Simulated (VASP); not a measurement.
Write the native input for VASP 6.6.1 that does the following.

```
Task                   : single point
Functional             : PBE
Potentials or basis    : VASP PAW PBE potentials, release 64 (Cs_sv, I)
Cutoff                 : 500 eV
k mesh                 : 6 × 6 × 6
Occupations            : gaussian, width 0.01 eV
Spin                   : no spin polarisation
Dipole correction      : no
Further INCAR settings : ALGO = Normal; EDIFF = 1e-06; NBANDS = 15
```

The structure of CsI lies in POSCAR:

```
CsI
1.0
    0.0000000000      3.3584490967      3.3584490967
    3.3584490967      0.0000000000      3.3584490967
    3.3584490967      3.3584490967      0.0000000000
Cs I
1 1
Direct
    0.0000000000      0.0000000000      0.0000000000
    0.5000000000      0.5000000000      0.5000000000
```

One way to write it, as run:

INCAR

```
PREC     = Accurate       # precision mode
ENCUT    = 500            # plane-wave cutoff, eV
EDIFF    = 1E-6           # SCF threshold, eV
ISMEAR   = 0              # smearing method
SIGMA    = 0.01           # smearing width, eV
LREAL    = False          # projectors in reciprocal space
LASPH    = True           # aspherical terms in the spheres
NELM     = 120            # most SCF steps
ALGO     = Normal         # electronic algorithm
ISIF     = 2              # what is computed and relaxed
LWAVE    = False          # write WAVECAR
LCHARG   = False          # write CHGCAR
GGA      = PE             # functional
NBANDS   = 15             # bands
GGA_COMPAT= False
```

KPOINTS

```
Automatic mesh
0
Gamma
  6 6 6
```

Potentials or basis: VASP PAW PBE potentials, release 64 (Cs_sv, I).

Command:

```console
$ cat potpaw_PBE.64/Cs_sv/POTCAR potpaw_PBE.64/I/POTCAR > POTCAR
$ mpirun -np 1 vasp_std > vasp.out
```

It gave:

The pressure is 13.1 GPa. The band gap on the k mesh is 3.34 eV, direct.

Caveat: spin-orbit coupling is left out, which moves the levels of the heavy elements.

Run time: 36 s on 1 thread of Intel Xeon 8259CL, with other jobs on the host, peak memory 0.21 GiB.
